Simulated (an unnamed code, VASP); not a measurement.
**Two plane-wave programs on NbCd3**

The input INCAR:

```
PREC = Accurate
ENCUT = 520
EDIFF = 1E-6
ISMEAR = -1
SIGMA = 0.05
LREAL = False
LASPH = True
NELM = 60
ALGO = Normal
ISIF = 2
LWAVE = False
LCHARG = True
GGA = PS
LELF = True
LVHAR = True
NBANDS = 32
```

Contents of KPOINTS:

```
Automatic mesh
0
Gamma
  6 6 6
```

File POSCAR:

```
NbCd3
1.0
    4.1867105570      0.0000000000      0.0000000000
    0.0000000000      4.1867105570      0.0000000000
    0.0000000000      0.0000000000      4.1867105570
Cd Nb
3 1
Direct
    0.5000000000      0.5000000000      0.0000000000
    0.5000000000      0.0000000000      0.5000000000
    0.0000000000      0.5000000000      0.5000000000
    0.0000000000      0.0000000000      0.0000000000
```

File input.yaml:

```yaml
crystal:
  lattice:
    - [4.186710557, 0.0, 0.0]
    - [0.0, 4.186710557, 0.0]
    - [0.0, 0.0, 4.186710557]
  atoms:
    - { symbol: Cd, position: [0.5, 0.5, 0.0] }
    - { symbol: Cd, position: [0.5, 0.0, 0.5] }
    - { symbol: Cd, position: [0.0, 0.5, 0.5] }
    - { symbol: Nb, position: [0.0, 0.0, 0.0] }
hamiltonian:
  xc: pbesol
  pseudopotentials: { kind: paw }
kpoints:
  mp_grid: { grid: [6, 6, 6] }
scf:
  occupations: { method: fermi_dirac, width: 0.05 }
output:
  forces: true
  stress: true
  eigenvalues: true
```

Alike in both runs: task single point; functional PBEsol; k mesh 6 × 6 × 6; occupations fermi-dirac, width 0.05 eV; no spin polarisation.

```csv
,VASP,unnamed code
version,VASP 6.6.1,unnamed code
potentials or method,"VASP PAW PBE potentials, release 64 (Cd, Nb_sv)",unnamed-code PAW
plane-wave cutoff (eV),520,420
valence electrons in the cell,49,73
```

The unnamed code gave:

- gap on the k mesh at the Fermi level (eV): none
- pressure (GPa): 3.9

**Question.** Which values does VASP return?

**Answer.** gap on the k mesh at the Fermi level (eV): none; pressure (GPa): 4.5.

VASP's potentials were made for PBE, not for PBEsol. A gap of «none» marks a metal or a gap that the smearing closes. With one functional, cell and mesh, what is left measures potentials, basis and numerics. VASP's potentials hold 49 valence electrons a cell and the unnamed code's 73, so a difference there can come from the potentials and not from the codes.

How long it took:

- unnamed code: 1.6 s of wall time on 2 threads of an Intel Xeon Platinum 8375C (Ice Lake), started by `dft run input.yaml --threads 2 --pin off --max-ram 5632MiB --backend cpu --events-out ev --progress --plain --runs-dir out`.

Each time is that of a single run on a shared host, so it is rough. A run may also have computed things that aren't shown. The unnamed code was a development build. These times show the scale of the cost.
